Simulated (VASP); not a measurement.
Wanted: the native input for a VASP 6.6.1 run.

```
Task                   : single point
Functional             : r2SCAN
Potentials or basis    : VASP PAW PBE potentials, release 64 (Tl_d)
Cutoff                 : 520 eV
k mesh                 : 19 × 19 × 19
Occupations            : fermi-dirac, width 0.1 eV
Spin                   : no spin polarisation
Dipole correction      : no
Further INCAR settings : ALGO = Normal; EDIFF = 1e-07; NBANDS = 12
```

Crystal: Tl.

```
CELL_PARAMETERS angstrom
-1.95957 1.95957 1.95957
1.95957 -1.95957 1.95957
1.95957 1.95957 -1.95957
ATOMIC_POSITIONS crystal
Tl 0.00000 0.00000 0.00000
```

This isn't the form of Tl at room conditions, which is hcp.

One way to write it, as run:

POSCAR

```
Tl
1.0
   -1.9595672367      1.9595672367      1.9595672367
    1.9595672367     -1.9595672367      1.9595672367
    1.9595672367      1.9595672367     -1.9595672367
Tl
1
Direct
    0.0000000000      0.0000000000      0.0000000000
```

INCAR.step1

```
SYSTEM = Tl
PREC = Accurate ; ENCUT = 520
ISMEAR = -1 ; SIGMA = 0.1
LREAL = .FALSE. ; LASPH = .TRUE.
NELM = 100 ; NBANDS = 12
GGA = PE ; ALGO = Normal
EDIFF = 1E-4 ; LWAVE = .TRUE.
LCHARG = .FALSE.
```

INCAR.step2

```
SYSTEM = Tl
PREC = Accurate ; ENCUT = 520
EDIFF = 1E-7 ; ISMEAR = -1
SIGMA = 0.1 ; LREAL = .FALSE.
LASPH = .TRUE. ; NELM = 100
ALGO = Normal ; ISIF = 2
LWAVE = .FALSE. ; LCHARG = .FALSE.
METAGGA = R2SCAN ; LMIXTAU = .TRUE.
NBANDS = 12 ; ISTART = 1
```

KPOINTS

```
regular mesh
0
G
  19 19 19
  0 0 0
```

Potentials or basis: VASP PAW PBE potentials, release 64 (Tl_d).

Run with:

```sh
$ cat potpaw_PBE.64/Tl_d/POTCAR > POTCAR
$ cp INCAR.step1 INCAR
$ mpirun -np 1 vasp_std > vasp.out
$ cp INCAR.step2 INCAR
$ mpirun -np 1 vasp_std > vasp.out
```

Results of the run:

```json
{
 "Pressure": "0.0 GPa",
 "Band gap on the k mesh": "zero (an odd number of electrons rules out a gap without spin polarisation)"
}
```

Caveat: the PAW data sets were made with another functional, which shifts forces and pressure a little; spin-orbit coupling is left out, which moves the levels of the heavy elements.

Run time: 7.2 min on 1 thread of Intel Xeon 8259CL (shared host), peak memory 0.22 GiB.
